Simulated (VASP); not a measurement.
# SiGeTe2S2 (P4/mmm) in VASP: notebook, part 3 of 3

VASP 6.6.1. Earlier steps stand in the parts before.

## Step 6: Single point, PBE

This run uses another cell than the first one, of 26.42 Å³/atom, 1.071 times its volume.

Contents of INCAR:

```
SYSTEM = SiGeTe2S2
PREC     = Accurate       ! precision mode
ENCUT    = 520            ! plane-wave cutoff, eV
EDIFF    = 1E-7           ! SCF threshold, eV
ISMEAR   = 0              ! smearing method
SIGMA    = 0.1            ! smearing width, eV
LREAL    = .FALSE.        ! projectors in reciprocal space
LASPH    = .TRUE.         ! aspherical terms in the spheres
NELM     = 60             ! most SCF steps
ALGO     = Normal         ! electronic algorithm
ISIF     = 2              ! what is computed and relaxed
LWAVE    = .FALSE.        ! write WAVECAR
LCHARG   = .TRUE.         ! write CHGCAR
GGA      = PE             ! functional
LELF     = .TRUE.         ! ELF
LVHAR    = .TRUE.       
NBANDS   = 30             ! bands
```

Contents of KPOINTS:

```
Automatic mesh
0
G
  12 12 4
  0 0 0
```

Contents of POSCAR:

```
SiGeTe2S2
1.0
    3.4297864441      0.0000000000      0.0000000000
    0.0000000000      3.4297864441      0.0000000000
    0.0000000000      0.0000000000     13.4774641417
Si Ge Te S
1 1 2 2
Direct
    0.5000000000      0.5000000000      0.0000000000
    0.0000000000      0.0000000000      0.0000000000
    0.0000000000      0.0000000000      0.2125899527
    0.0000000000      0.0000000000      0.7874100473
    0.5000000000      0.0000000000      0.5000000000
    0.0000000000      0.5000000000      0.5000000000
```

Potentials or basis: VASP PAW PBE potentials, release 64 (Si, Ge_d, Te, S).

Command:

```bash
cat potpaw_PBE.64/Si/POTCAR potpaw_PBE.64/Ge_d/POTCAR potpaw_PBE.64/Te/POTCAR potpaw_PBE.64/S/POTCAR > POTCAR
mpirun -np 1 vasp_std > vasp.out
```

Wall time 5 min (1 thread of Intel Xeon 6975P-C (Granite Rapids), shared host); peak memory 0.53 GiB.

The run converged. Its results:

* Free energy: -21.5302 eV
* Pressure: -0.1 GPa
* Largest force: 0.003 eV/Å
* Band gap on the k mesh: zero (band 21 reaches 5.94 eV, above the bottom of band 22 at 3.25 eV)

Forces in eV/Å, atoms in the order of the input:
```
Si   0.000  0.000  0.000
Ge   0.000  0.000  0.000
Te   0.000  0.000  0.003
Te   0.000  0.000 -0.003
S    0.000  0.000  0.000
S    0.000  0.000  0.000
```

Stress tensor (GPa, compression positive):
```
-0.10  0.00  0.00
 0.00 -0.10  0.00
 0.00  0.00  0.00
```

Levels at points of the mesh, in eV from the Fermi level:
```csv
k point,band 17,band 18,band 19,band 20,band 21,band 22,band 23,band 24,band 25,band 26
"(0.00, 0.00, 0.00)",-1.75,-0.19,0.73,1.16,1.16,1.18,1.49,1.49,3.24,3.92
"(0.50, 0.00, 0.00)",-2.07,-2.06,-0.95,-0.72,-0.70,-0.17,0.92,1.77,2.11,2.67
"(0.50, 0.50, 0.00)",-3.12,-2.67,-2.67,-2.04,-1.44,-1.44,0.15,0.36,3.81,4.06
"(0.00, 0.00, 0.50)",-1.75,-0.15,0.42,1.16,1.16,1.18,1.49,1.49,3.24,3.89
"(0.50, 0.00, 0.50)",-2.07,-2.06,-0.73,-0.72,-0.62,-0.22,0.92,1.77,2.11,2.67
"(0.50, 0.50, 0.50)",-3.09,-2.72,-2.72,-2.02,-1.42,-1.42,0.15,0.29,3.70,3.99
```

Caveat: spin-orbit coupling is left out, which moves the levels of the heavy elements; this functional lacks dispersion, which binds the layers, so the pressure and a relaxed spacing across them are unreliable.

## Step 7: Relaxation of cell and atoms, PBE

This run uses another cell than the first one, of 25.95 Å³/atom, 1.052 times its volume.

Contents of INCAR:

```
SYSTEM = SiGeTe2S2
ALGO = Normal ; EDIFF = 1E-7
EDIFFG = -0.04 ; ENCUT = 600
GGA = PE ; IBRION = 2
ISIF = 3 ; ISMEAR = 0
LASPH = .True. ; LCHARG = .False.
LREAL = .False. ; LWAVE = .False.
NELM = 80 ; NSW = 90
PREC = Accurate ; SIGMA = 0.1
```

Contents of KPOINTS:

```
k-points
0
Gamma
  6 6 2
  0 0 0
```

Contents of POSCAR:

```
SiGeTe2S2
1.0
    3.4526771035      0.0000000000      0.0000000000
    0.0000000000      3.4526771035      0.0000000000
    0.0000000000      0.0000000000     13.0602751908
Si Ge Te S
1 1 2 2
Direct
    0.5000000000      0.5000000000      0.0000000000
    0.0000000000      0.0000000000      0.0000000000
    0.0000000000      0.0000000000      0.2135646992
    0.0000000000      0.0000000000      0.7864353008
    0.5000000000      0.0000000000      0.5000000000
    0.0000000000      0.5000000000      0.5000000000
```

Command:

```bash
cat potpaw_PBE.64/Si/POTCAR potpaw_PBE.64/Ge_d/POTCAR potpaw_PBE.64/Te/POTCAR potpaw_PBE.64/S/POTCAR > POTCAR
mpirun -np 1 vasp_std > vasp.out
```

It took 2 min on 1 thread of Intel Xeon 6975P-C (Granite Rapids), shared host; peak memory 0.35 GiB.

It converged, with:

* Free energy: -21.3238 eV
* Relaxed volume: 26.28 Å³/atom
* Relaxed cell: a = 3.471 Å, b = 3.471 Å, c = 13.089 Å, α = 90.00°, β = 90.00°, γ = 90.00°
* Space group after relaxing (to 0.05 Å): P4/mmm (No. 123)
* Energy gained by relaxing: 0.4 meV/atom
* Ionic steps: 2
* Pressure after relaxing: -0.1 GPa
* Largest force after relaxing: 0.003 eV/Å
* Band gap on the k mesh: zero (band 21 reaches 5.87 eV, above the bottom of band 22 at 3.33 eV)

Forces in eV/Å, atoms in the order of the input:
```
Si   0.000  0.000  0.000
Ge   0.000  0.000  0.000
Te   0.000  0.000 -0.003
Te   0.000  0.000  0.003
S    0.000  0.000  0.000
S    0.000  0.000  0.000
```

Stress tensor (GPa, compression positive):
```
-0.19  0.00  0.00
 0.00 -0.19  0.00
 0.00  0.00 -0.07
```

The path:
```tsv
step	energy change (eV)	largest force (eV/Å)	pressure (GPa)	volume (Å³)
1	0.0000	0.0403	0.55	155.69
2	-0.0025	0.0032	-0.15	157.69
```

Final structure:
```xyz
6
Lattice="3.4709 0.0000 0.0000 0.0000 3.4709 0.0000 0.0000 0.0000 13.0893" Properties=species:S:1:pos:R:3 pbc="T T T"
Si    1.7355    1.7355    0.0000
Ge    0.0000    0.0000    0.0000
Te    0.0000    3.4709    2.7974
Te    3.4709    3.4709   10.2920
S     1.7355    0.0000    6.5447
S     0.0000    1.7355    6.5447
```

Levels at points of the mesh, in eV from the Fermi level:
```
           k point  band 19  band 20  band 21  band 22  band 23  band 24
(0.00, 0.00, 0.00)     1.11     1.11     1.11     1.12     1.52     1.52
(0.50, 0.00, 0.00)    -0.86    -0.75    -0.62     0.12     0.84     1.77
(0.50, 0.50, 0.00)    -2.43    -2.12    -1.37    -1.37     0.19     0.53
(0.00, 0.00, 0.50)     0.78     1.11     1.11     1.11     1.52     1.52
(0.50, 0.00, 0.50)    -0.76    -0.75    -0.35     0.04     0.84     1.77
(0.50, 0.50, 0.50)    -2.50    -2.08    -1.32    -1.32     0.19     0.43
```

Caveat: spin-orbit coupling is left out, which moves the levels of the heavy elements; this functional lacks dispersion, which binds the layers, so the pressure and a relaxed spacing across them are unreliable.

## Step 8: Summary

```tsv
task	cell	k mesh	cutoff (eV)	gap on the mesh (eV)	pressure (GPa)	relaxed volume (Å³/atom)	largest force (eV/Å)
single point	a = 4.080, b = 4.080, c = 8.893 Å, 6 atoms	4 × 4 × 2	520	none	23.1	-	16.14
single point	a = 3.453, b = 3.453, c = 13.060 Å, 6 atoms	4 × 4 × 2	520	none	0.1	-	0.01
single point	a = 3.463, b = 3.463, c = 13.062 Å, 6 atoms	6 × 6 × 2	520	none	0.1	-	-
relaxation of cell and atoms	relaxed from a = 4.080, b = 4.080, c = 8.893 Å, 6 atoms	4 × 4 × 2	600	none	0.0	26.15	0.03
single point	a = 3.430, b = 3.430, c = 13.477 Å, 6 atoms	12 × 12 × 4	520	none	-0.1	-	-
relaxation of cell and atoms	relaxed from a = 3.453, b = 3.453, c = 13.060 Å, 6 atoms	6 × 6 × 2	600	none	-0.1	26.28	-
```

Alike in all rows: level PBE; potentials or basis VASP PAW PBE potentials, release 64 (Si, Ge_d, Te, S); no spin polarisation; smearing gaussian 0.1 eV.

Caveats: some runs use coarse meshes; spin-orbit coupling is left out, which moves the levels of the heavy elements; this functional lacks dispersion, which binds the layers, so the pressure and a relaxed spacing across them are unreliable (some runs); forces of over 1 eV/Å act on the atoms, so gaps and moduli don't describe the material at rest (some runs).

Absolute energies hang on the potentials; compare differences alone.
